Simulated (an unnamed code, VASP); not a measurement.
# TiW2C3: VASP beside the unnamed code

```
CELL_PARAMETERS angstrom
3.45337 0.00000 0.00000
-1.72668 2.99070 0.00000
0.00000 0.00000 8.45899
ATOMIC_POSITIONS crystal
Ti 0.00000 0.00000 0.50000
W 0.66667 0.33333 0.83333
W 0.33333 0.66667 0.16667
C 0.33333 0.66667 0.66667
C 0.66667 0.33333 0.33333
C 0.00000 0.00000 0.00000
```

Alike in both runs: task relaxation of cell and atoms; functional PBE; k mesh 6 × 6 × 2; occupations gaussian, width 0.1 eV; no spin polarisation.

```csv
,VASP,unnamed code
version,VASP 6.6.1,unnamed code
potentials or method,"VASP PAW PBE potentials, release 64 (Ti_sv, W_sv, C), cutoff 600 eV","scalar-relativistic, plane waves, PAW"
valence electrons in the cell,52,52
```

```csv
,VASP,unnamed code,unnamed code less VASP
"gap on the k mesh at the Fermi level, each at its own relaxed structure (eV)",none,none,-
relaxed volume (Å³/atom),10.37,10.35,-0.021
relaxed length of the cell vector where the two differ most in proportion (Å),3.057,3.054,-0.0024
```

A gap of «none» marks a metal or a gap that the smearing closes.

The k mesh is coarse, so the values compare programs but aren't converged. Spin-orbit coupling is off throughout. Noted on VASP's run: the volume moved by over 15 %.

Time and hardware:

- unnamed code: 52 s of wall time on 1 thread of an Intel Xeon at 2.5 GHz (Skylake/Cascade Lake), started by `dft run input.yaml --threads 1 --pin off --max-ram 2560MiB --backend cpu --events-out ev --progress --plain --runs-dir out`.

Each run was timed once on a host shared with other jobs, which can slow it. The unnamed code's time covers its whole relaxation, of 9 steps. The unnamed code was a development build.
